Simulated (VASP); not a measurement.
# Sn (I4_1/amd) in VASP: single point with PBE

Aim: the single point of Sn with PBE.

Program: VASP 6.6.1. These are calculated values, not measurements. Logs are shortened: lines on timing, memory, paths and dates and some standing lists are left out, and cuts for length are marked.

**1. The cell of the first run**

The structure is tetragonal, space group I4_1/amd (No. 141). The conventional cell has a = 4.645 Å, b = 4.645 Å, c = 6.407 Å, α = 90.00°, β = 90.00°, γ = 90.00°. Sn (site symmetry -4m2) has 4 Sn at 2.82 Å within 3.7 Å.

**2. Single point, PBE (uniaxial z strain -2.5%)**

File INCAR:

```
SYSTEM = Sn
PREC = Accurate
ENCUT = 500
EDIFF = 1E-6
ISMEAR = -1
SIGMA = 0.02
LREAL = .FALSE.
LASPH = .TRUE.
NELM = 120
ALGO = Normal
ISIF = 2
LWAVE = .FALSE.
LCHARG = .FALSE.
GGA = PE
NBANDS = 21
GGA_COMPAT = .FALSE.
```

File KPOINTS:

```
Automatic mesh
0
G
  6 6 6
  0 0 0
```

File POSCAR:

```
Sn
1.0
    0.0000000000      3.2844597788      3.2033336223
    3.2844597788      0.0000000000      3.2033336223
    3.2844597788      3.2844597788      0.0000000000
Sn
2
Direct
    0.0000000000      0.0000000000      0.0000000000
    0.2500000000      0.2500000000      0.2500000000
```

Potentials or basis: VASP PAW PBE potentials, release 64 (Sn_d).

On the command line:

```sh
cat potpaw_PBE.64/Sn_d/POTCAR > POTCAR
mpirun -np 1 vasp_std > vasp.out
```

OUTCAR:

```text
SYSTEM = Sn
   PREC = Accurate
   ENCUT = 500
   EDIFF = 1E-6
   ISMEAR = -1
   LREAL = .FALSE.
   LASPH = .TRUE.
   NELM = 120
   ISIF = 2
   GGA = PE

 ion  position               nearest neighbor table
   1  0.000  0.000  0.000-   2 2.82   2 2.82   2 2.82   2 2.82
   2  0.250  0.250  0.250-   1 2.82   1 2.82   1 2.82   1 2.82

  LATTYP: Found a body centered tetragonal cell.
 ALAT       =     4.6449275642
 C/A-ratio  =     1.3792824874

  Lattice vectors:

 A1 = (   0.0000000000,  -3.2844597788,  -3.2033336223)
 A2 = (   0.0000000000,   3.2844597788,  -3.2033336223)
 A3 = (   3.2844597788,   0.0000000000,   3.2033336223)

Analysis of symmetry for initial positions (statically):
=====================================================================
 Subroutine PRICEL returns:
 Original cell was already a primitive cell.

 Routine SETGRP: Setting up the symmetry group for a
 body centered tetragonal supercell.

 Subroutine GETGRP returns: Found 16 space group operations
 (whereof  8 operations were pure point group operations)
 out of a pool of 16 trial point group operations.

The static configuration has the point symmetry D_2d.
 The point group associated with its full space group is D_4h.

Analysis of symmetry for dynamics (positions and initial velocities):
=====================================================================
 Subroutine PRICEL returns:
 Original cell was already a primitive cell.

 Routine SETGRP: Setting up the symmetry group for a
 body centered tetragonal supercell.

 Subroutine GETGRP returns: Found 16 space group operations
 (whereof  8 operations were pure point group operations)
 out of a pool of 16 trial point group operations.

The dynamic configuration has the point symmetry D_2d.
 The point group associated with its full space group is D_4h.

 Subroutine INISYM returns: Found 16 space group operations
 (whereof  8 operations are pure point group operations),
 and found     1 'primitive' translations

----------------------------------------------------------------------------------------

                                     Primitive cell

  volume of cell :      69.1131

  direct lattice vectors                    reciprocal lattice vectors
     0.000000000  3.284459779  3.203333622    -0.152232036  0.152232036  0.156087395
     3.284459779  0.000000000  3.203333622     0.152232036 -0.152232036  0.156087395
     3.284459779  3.284459779  0.000000000     0.152232036  0.152232036 -0.156087395

  length of vectors
     4.587921352  4.587921352  4.644927564     0.265918146  0.265918146  0.265918146

  position of ions in fractional coordinates (direct lattice)
     0.000000000  0.000000000  0.000000000
     0.250000000  0.250000000  0.250000000

  ion indices of the primitive-cell ions
   primitive index   ion index
                 1           1
                 2           2

----------------------------------------------------------------------------------------

 KPOINTS: Automatic mesh

Automatic generation of k-mesh.
 Grid dimensions read from file:
 generate k-points for:    6    6    6

 Generating k-lattice:

  Cartesian coordinates                     Fractional coordinates (reciprocal lattice)
    -0.025372006  0.025372006  0.026014566     0.166666667  0.000000000  0.000000000
     0.025372006 -0.025372006  0.026014566     0.000000000  0.166666667  0.000000000
     0.025372006  0.025372006 -0.026014566    -0.000000000 -0.000000000  0.166666667

  Length of vectors
     0.044319691  0.044319691  0.044319691

  Shift w.r.t. Gamma in fractional coordinates (k-lattice)
     0.000000000  0.000000000  0.000000000

 Subroutine IBZKPT returns following result:
 ===========================================

 Found     30 irreducible k-points:

 Following reciprocal coordinates:
            Coordinates               Weight
  0.000000  0.000000  0.000000      1.000000
  0.166667 -0.000000  0.000000      8.000000
  0.333333 -0.000000  0.000000      8.000000
  0.500000 -0.000000  0.000000      4.000000
  0.166667  0.166667  0.000000      2.000000
  0.333333  0.166667  0.000000      8.000000
[... 16 lines left out ...]
  0.333333  0.000000  0.333333      4.000000
  0.500000  0.000000  0.333333     16.000000
 [... further k-points ...]
   k-points           NKPTS =     30   k-points in BZ     NKDIM =     30   number of bands    NBANDS=     21
   number of dos      NEDOS =    301   number of ions     NIONS =      2
   total plane-waves  NPLWV =  46656
   dimension x,y,z NGX =    36 NGY =   36 NGZ =   36
   dimension x,y,z NGXF=    72 NGYF=   72 NGZF=   72
   ions per type =               2
   NGX,Y,Z   is equivalent  to a cutoff of  13.04, 13.04, 12.88 a.u.
   NGXF,Y,Z  is equivalent  to a cutoff of  26.09, 26.09, 25.77 a.u.
 SYSTEM =  Sn
   PREC   = accura    normal or accurate (medium, high low for compatibility)
   ISTART =      0    job   : 0-new  1-cont  2-samecut
   ICHARG =      2    charge: 1-file 2-atom 10-const
   ISPIN  =      1    spin polarized calculation?
   LNONCOLLINEAR =      F non collinear calculations
   LSORBIT =      F    spin-orbit coupling
   LASPH  =      T    aspherical Exc in radial PAW
   ENCUT  =  500.0 eV  36.75 Ry    6.06 a.u.   8.36  8.36  8.47*2*pi/ulx,y,z
   NELM   =    120;   NELMIN=  2; NELMDL= -5     # of ELM steps
   EDIFF  = 0.1E-05   stopping-criterion for ELM
   LREAL  =      F    real-space projection
   EDIFFG = 0.1E-04   stopping-criterion for IOM
   NSW    =      0    number of steps for IOM
   IBRION =     -1    ionic relax: 0-MD 1-quasi-New 2-CG
   NFREE  =      0    steps in history (QN), initial steepest desc. (CG)
   ISIF   =      2    stress and relaxation
   ISYM   =      2    0-nonsym 1-usesym 2-fastsym
   POTIM  = 0.5000    time-step for ionic-motion
   TEBEG  =    0.0;   TEEND  =   0.0 temperature during run
   PSTRESS=    0.0 pullay stress
   NELECT =      28.0000    total number of electrons
   NUPDOWN=      -1.0000    fix difference up-down
   EMIN   =  10.00;   EMAX   =-10.00  energy-range for DOS
   EFERMI =   0.00;   METHOD = LEGACY
   ISMEAR =    -1;   SIGMA  =   0.02  broadening in eV -4-tet -1-fermi 0-gaus
   EFERMI_NEDOS =   21; number of points for ismear=-14 and -15
   IALGO  =     38    algorithm
   IMIX   =      4    mixing-type and parameters
     AMIX     =   0.40;   BMIX     =  1.00
     AMIX_MAG =   1.60;   BMIX_MAG =  1.00
  volume/ion in A,a.u.               =      34.56       233.20
  Fermi-wavevector in a.u.,A,eV,Ry     =   1.211363  2.289143 19.965180  1.467399
  Thomas-Fermi vector in A             =   2.346880
   LORBIT       =      0    0 simple, 1 ext, 2 COOP (PROOUT), +10 PAW based schemes
   GGA     = PE    functional components
   LHFCALC =     F    Hartree Fock is set to
   AEXX    =    0.0000 exact exchange contribution
   IVDW    =     0    specifies the selected vdW correction
   LEPSILON=     F    determine dielectric tensor
   LRPA    =     F    only Hartree local field effects (RPA)
 non-spin polarized calculation
  energy-cutoff  :      500.00
  volume of cell :       69.11
 maximum number of plane-waves:      1783
 NGX is ok and might be reduce to    36

 number of electron      27.9999989 magnetization

 Free energy of the ion-electron system (eV)
  ---------------------------------------------------
  ext. energy  EPLUGINS =         0.00000000
  ---------------------------------------------------
  free energy    TOTEN  =        -7.62046532 eV

  energy without entropy =       -7.61990084  energy(sigma->0) =       -7.62018308

 E-fermi :   5.4896     XC(G=0):  -8.8208

 val. band max:        5.2387509373   @ k =   0.1667  -0.0000   0.0000
 cond. band min:       5.4907522733   @ k =   0.5000  -0.0000   0.0000
 fundamental gap:      0.2520013361
 Fermi energy:         5.4895588479

 k-point     1 :       0.0000    0.0000    0.0000
  band No.  band energies     occupation
      1     -16.1380      2.00000
      2     -16.1279      2.00000
      3     -16.1279      2.00000
      4     -16.0756      2.00000
      5     -16.0713      2.00000
      6     -15.7788      2.00000
[... 13 lines left out ...]
     20      13.2621      0.00000
     21      13.6390      0.00000

 k-point     2 :       0.1667   -0.0000    0.0000
  band No.  band energies     occupation
      1     -16.1507      2.00000
      2     -16.1434      2.00000
      3     -16.1249      2.00000
      4     -16.0520      2.00000
      5     -16.0490      2.00000
      6     -15.8067      2.00000
[... 13 lines left out ...]
     20      12.3257      0.00000
     21      12.5183      0.00000

 k-point     3 :       0.3333   -0.0000    0.0000
  band No.  band energies     occupation
      1     -16.1667      2.00000
      2     -16.1575      2.00000
      3     -16.1124      2.00000
      4     -16.0242      2.00000
      5     -16.0222      2.00000
      6     -15.8306      2.00000
[... 13 lines left out ...]
     20      12.8426      0.00000
     21      12.8553      0.00000

 k-point     4 :       0.5000   -0.0000    0.0000
  band No.  band energies     occupation
      1     -16.1715      2.00000
      2     -16.1611      2.00000
      3     -16.1056      2.00000
      4     -16.0153      2.00000
      5     -16.0138      2.00000
      6     -15.8374      2.00000
[... 13 lines left out ...]
     20      14.2791      0.00000
     21      14.3164      0.00000

 k-point     5 :       0.1667    0.1667    0.0000
  band No.  band energies     occupation
      1     -16.1409      2.00000
      2     -16.1409      2.00000
      3     -16.1404      2.00000
      4     -16.0540      2.00000
      5     -16.0279      2.00000
      6     -15.8421      2.00000
[... 13 lines left out ...]
     20      12.1802      0.00000
     21      13.5813      0.00000

 k-point     6 :       0.3333    0.1667    0.0000
  band No.  band energies     occupation
      1     -16.1707      2.00000
      2     -16.1551      2.00000
      3     -16.1097      2.00000
      4     -16.0251      2.00000
      5     -15.9942      2.00000
      6     -15.8776      2.00000
[... 13 lines left out ...]
     20      13.2269      0.00000
     21      13.8200      0.00000

 k-point     7 :       0.5000    0.1667    0.0000
  band No.  band energies     occupation
      1     -16.1898      2.00000
      2     -16.1658      2.00000
      3     -16.0770      2.00000
      4     -15.9976      2.00000
      5     -15.9910      2.00000
      6     -15.8729      2.00000
[... 13 lines left out ...]
     20      14.2567      0.00000
     21      14.4452      0.00000
[... 291 lines left out ...]
      1     -16.2001      2.00000
      2     -16.1837      2.00000
      3     -16.0394      2.00000
      4     -15.9698      2.00000
      5     -15.9444      2.00000
      6     -15.9237      2.00000
[... 13 lines left out ...]
     20      14.9115      0.00000
     21      15.2964      0.00000

 k-point    21 :      -0.1667    0.3333    0.1667
  band No.  band energies     occupation
      1     -16.1910      2.00000
      2     -16.1786      2.00000
      3     -16.0759      2.00000
      4     -15.9951      2.00000
      5     -15.9488      2.00000
      6     -15.9254      2.00000
[... 13 lines left out ...]
     20      13.3794      0.00000
     21      15.2478      0.00000

 k-point    22 :      -0.3333    0.5000    0.1667
  band No.  band energies     occupation
      1     -16.1906      2.00000
      2     -16.1906      2.00000
      3     -16.0033      2.00000
      4     -16.0033      2.00000
      5     -15.9217      2.00000
      6     -15.9217      2.00000
[... 13 lines left out ...]
     20      14.5826      0.00000
     21      15.7289      0.00000

 k-point    23 :       0.3333    0.0000    0.3333
  band No.  band energies     occupation
      1     -16.1756      2.00000
      2     -16.1701      2.00000
      3     -16.1194      2.00000
      4     -15.9952      2.00000
      5     -15.9564      2.00000
      6     -15.9291      2.00000
[... 13 lines left out ...]
     20      14.7652      0.00000
     21      14.7840      0.00000

 k-point    24 :       0.5000    0.0000    0.3333
  band No.  band energies     occupation
      1     -16.1943      2.00000
      2     -16.1814      2.00000
      3     -16.0740      2.00000
      4     -15.9843      2.00000
      5     -15.9594      2.00000
      6     -15.9002      2.00000
[... 13 lines left out ...]
     20      14.8521      0.00000
     21      15.0832      0.00000

 [... further k-points ...]

------------------------ aborting loop because EDIFF is reached ----------------------------------------

  FORCE on cell =-STRESS in cart. coord.  units (eV):
  Direction    XX          YY          ZZ          XY          YZ          ZX
  --------------------------------------------------------------------------------------
  -------------------------------------------------------------------------------------
  Total        1.0553848      1.0553848      1.3759366      0.0000000      0.0000000      0.0000000
  in kB       24.4659093     24.4659093     31.8969344      0.0000000      0.0000000      0.0000000
  external PRESSURE =      26.9429177 kB  Pullay stress =       0.0000000 kB

 VOLUME and BASIS-vectors are now :
 -----------------------------------------------------------------------------
  energy-cutoff  :      500.00
  volume of cell :       69.11
      direct lattice vectors                 reciprocal lattice vectors
     0.000000000  3.284459779  3.203333622    -0.152232036  0.152232036  0.156087395
     3.284459779  0.000000000  3.203333622     0.152232036 -0.152232036  0.156087395
     3.284459779  3.284459779  0.000000000     0.152232036  0.152232036 -0.156087395

 POSITION                                       TOTAL-FORCE (eV/Angst)
 -----------------------------------------------------------------------------------
      0.00000      0.00000      0.00000        -0.000000     -0.000000     -0.000000
      1.64223      1.64223      1.60167         0.000000      0.000000      0.000000
 -----------------------------------------------------------------------------------
    total drift:                                0.000000      0.000000      0.000000

  FREE ENERGIE OF THE ION-ELECTRON SYSTEM (eV)
  ---------------------------------------------------
  free  energy   TOTEN  =        -7.6204653215 eV

  energy  without entropy=       -7.6199008377  energy(sigma->0) =       -7.62018308
```

It took 27 s on 1 thread of Intel Xeon 8481C, shared host; peak memory 0.21 GiB.

What came out:

| Item | Value |
| --- | --- |
| Free energy | -7.6205 eV |
| Pressure | 2.7 GPa |
| Band gap on the k mesh | zero (bands 14 and 15 overlap by 0.07 eV) |

Levels at points of the mesh, in eV from the Fermi level:
```
           k point  band 10  band 11  band 12  band 13  band 14  band 15  band 16  band 17  band 18  band 19
(0.00, 0.00, 0.00)   -21.25   -10.49    -0.68     0.07     0.07     0.23     2.13     2.23     2.23     5.05
(0.50, 0.00, 0.00)   -21.20    -8.89    -6.21    -1.15    -0.98     0.00     3.21     3.33     5.70     8.44
(0.50, 0.50, 0.00)   -21.20    -7.37    -7.37    -2.47    -2.47     0.77     0.77     7.71     7.71     9.32
(0.50, 0.00, 0.50)   -21.19    -7.46    -7.46    -2.34    -2.34     0.93     0.93     7.65     7.65     9.20
```

Caveat: the cell differs from its parent crystal (uniaxial z strain -2.5%); spin-orbit coupling is left out, which moves the levels of the heavy elements.

The gap in the log of VASP goes by the Fermi energy; the results here count the filled bands.